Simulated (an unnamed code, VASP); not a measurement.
# Si4Ru: VASP beside the unnamed code

Contents of INCAR:

```
SYSTEM = Si4Ru
PREC = Accurate
ENCUT = 500
EDIFF = 1E-7
ISMEAR = 0
SIGMA = 0.2
LREAL = .False.
LASPH = .True.
NELM = 120
ALGO = Normal
ISIF = 3
LWAVE = .False.
LCHARG = .False.
GGA = PE
IBRION = 2
NSW = 36
EDIFFG = -0.08
GGA_COMPAT = .False.
NELMIN = 4
```

KPOINTS

```
Automatic mesh
0
Gamma
  5 5 5
  0 0 0
```

Contents of POSCAR:

```
Si4Ru
1.0
   -2.7521366300      2.7521366300      2.3867756500
    2.7521366300     -2.7521366300      2.3867756500
    2.7521366300      2.7521366300     -2.3867756500
Si Ru
4 1
Direct
    0.7608835200      0.7608835200      0.5217670400
    0.2391164800      0.2391164800      0.4782329600
    0.7608835200      0.2391164800      0.0000000000
    0.2391164800      0.7608835200      0.0000000000
    0.0000000000      0.0000000000      0.0000000000
```

Input for the unnamed code:

```yaml
crystal:
  lattice:
    - [-2.75213663, 2.75213663, 2.38677565]
    - [2.75213663, -2.75213663, 2.38677565]
    - [2.75213663, 2.75213663, -2.38677565]
  atoms:
    - { symbol: Si, position: [0.76088352, 0.76088352, 0.52176704] }
    - { symbol: Si, position: [0.23911648, 0.23911648, 0.47823296] }
    - { symbol: Si, position: [0.76088352, 0.23911648, 0.0] }
    - { symbol: Si, position: [0.23911648, 0.76088352, 0.0] }
    - { symbol: Ru, position: [0.0, 0.0, 0.0] }
basis:
  ecutwfc: 420
kpoints:
  mp_grid: { grid: [5, 5, 5] }
hamiltonian:
  xc: pbe
scf:
  occupations: { method: gaussian, width: 0.2 }
  lower_state_search: "off"
output:
  forces: true
  stress: true
  eigenvalues: true
relax:
  adjacent_minimum: "off"
  f_tol: 0.08
  max_steps: 16
  cell: { stress_tol: 0.8 }
```

Alike in both runs: task relaxation of cell and atoms; functional PBE; k mesh 5 × 5 × 5; occupations gaussian, width 0.2 eV; no spin polarisation.

|  | VASP | unnamed code |
| --- | --- | --- |
| version | VASP 6.6.1 | unnamed code |
| potentials or method | VASP PAW PBE potentials, release 64 (Si, Ru_pv) | scalar-relativistic, plane waves, PAW |
| plane-wave cutoff (eV) | 500 | 420 |
| valence electrons in the cell | 30 | 32 |

The unnamed code gave:

```
gap on the k mesh at the Fermi level, each at its own relaxed structure (eV)  : none
relaxed volume (Å³/atom)                                                      : 16.37
relaxed length of the cell vector where the two differ most in proportion (Å) : 4.772
```

Problem. Which values does VASP return?

Solution. gap on the k mesh at the Fermi level, each at its own relaxed structure (eV): none; relaxed volume (Å³/atom): 16.37; relaxed length of the cell vector where the two differ most in proportion (Å): 4.770.

A gap of «none» marks a metal or a gap that the smearing closes. VASP's potentials hold 30 valence electrons a cell and the unnamed code's 32, so a difference there can come from the potentials and not from the codes.

Cost of the runs:

|  | VASP | unnamed code |
| --- | --- | --- |
| wall time | not given | 26 s |
| run on | 1 core | 1 thread |
| processor | Intel Xeon 8481C | Intel Xeon at 2.5 GHz (Skylake/Cascade Lake) |
| launch command | `mpirun -np 1 vasp_std > vasp.out` | `dft run input.yaml --threads 1 --pin off --max-ram 2560MiB --backend cpu --events-out ev --progress --plain --runs-dir out` |

Each time is that of a single run on a shared host, so it is rough. The unnamed code's time covers its whole relaxation, of 7 steps. The unnamed code was a development build. These times show the scale of the cost.
